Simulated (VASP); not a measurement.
Wanted: the native input for a VASP 6.6.1 run.

* Task: single point
* Functional: PBE
* Potentials or basis: VASP PAW PBE potentials, release 64 (Mg_sv, O)
* Cutoff: 840 eV
* k mesh: 10 × 10 × 10
* Occupations: gaussian, width 0.02 eV
* Spin: no spin polarisation
* Dipole correction: no
* Further INCAR settings: ALGO = Normal; EDIFF = 1e-06; NBANDS = 15

The structure of MgO lies in POSCAR:

```
MgO
1.0
    0.0000000000      2.0992477386      2.0992477386
    2.0992477386      0.0000000000      2.0992477386
    2.0992477386      2.0992477386      0.0000000000
Mg O
1 1
Direct
    0.0000000000      0.0000000000      0.0000000000
    0.5000000000      0.5000000000      0.5000000000
```

One way to write it, as run:

INCAR

```
  PREC = Accurate
  ENCUT = 840
  EDIFF = 1E-6
  ISMEAR = 0
  SIGMA = 0.02
  LREAL = False
  LASPH = True
  NELM = 120
  ALGO = Normal
  ISIF = 2
  LWAVE = False
  LCHARG = True
  GGA = PE
  LELF = True
  LVHAR = True
  NBANDS = 15
  GGA_COMPAT = False
```

KPOINTS

```
regular mesh
0
Gamma
  10 10 10
```

Potentials or basis: VASP PAW PBE potentials, release 64 (Mg_sv, O).

Run with:

```console
$ cat potpaw_PBE.64/Mg_sv/POTCAR potpaw_PBE.64/O/POTCAR > POTCAR
$ mpirun -np 1 vasp_std > vasp.out
```

It gave:

| Property | Result |
| --- | --- |
| Pressure | 6.5 GPa |
| Band gap on the k mesh | 4.83 eV |

Caveat: the cell stands under pressure.

Wall time 34 s on 1 thread of Intel(R) Xeon(R) Platinum 8259CL CPU @ 2.50GHz (Skylake/Cascade Lake), with other jobs on the host, peak memory 0.16 GiB.
